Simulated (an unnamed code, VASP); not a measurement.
**Two plane-wave programs on MoSe**

```xyz
2
Lattice="0.0000 3.1235 3.1235 3.1235 0.0000 3.1235 3.1235 3.1235 0.0000" Properties=species:S:1:pos:R:3 pbc="T T T"
Mo    0.0000    0.0000    0.0000
Se    1.5617    1.5617    1.5617
```

Alike in both runs: functional PBE; k mesh 12 × 12 × 12; occupations gaussian, width 0.1 eV; collinear spin; Hubbard terms Mo d U = 4.38 eV.

The unnamed code relaxed the structure, and its values are those at the end. VASP's run is a single point on that final structure, the one shown.

|  | VASP | unnamed code |
| --- | --- | --- |
| version | VASP 6.6.1 | unnamed code |
| potentials or method | VASP PAW PBE potentials, release 64 (Mo_sv, Se) | scalar-relativistic, plane waves, PAW |
| plane-wave cutoff (eV) | 520 | 420 |
| valence electrons in the cell | 20 | 30 |

```csv
,VASP,unnamed code,unnamed code less VASP
gap on the k mesh at the Fermi level (eV),none,none,-
pressure (GPa),-0.9,0.0,+0.87
net moment per atom (μB),2.00,2.00,0.000
size of the moment on the site where the two differ most (μB),3.62,3.20,-0.425
```

Site moments also hang on the region over which each program counts them. The programs project onto different local orbitals, so the same U acts differently, and such runs can settle in different states. A gap of «none» marks a metal or a gap that the smearing closes. VASP's potentials hold 20 valence electrons a cell and the unnamed code's 30, so a difference there can come from the potentials and not from the codes. The unnamed code's warnings: filled band counts differ across k points.

How long it took:

- unnamed code: 67 s of wall time on 1 thread of an Intel Xeon Platinum 8375C (Ice Lake), started by `dft run input.yaml --threads 1 --pin off --max-ram 2560MiB --backend cpu --events-out ev --progress --plain --runs-dir out`.

Each time is that of a single run on a host shared with other jobs, which can slow it. The unnamed code's time covers its whole relaxation, of 3 steps. The unnamed code was a development build.
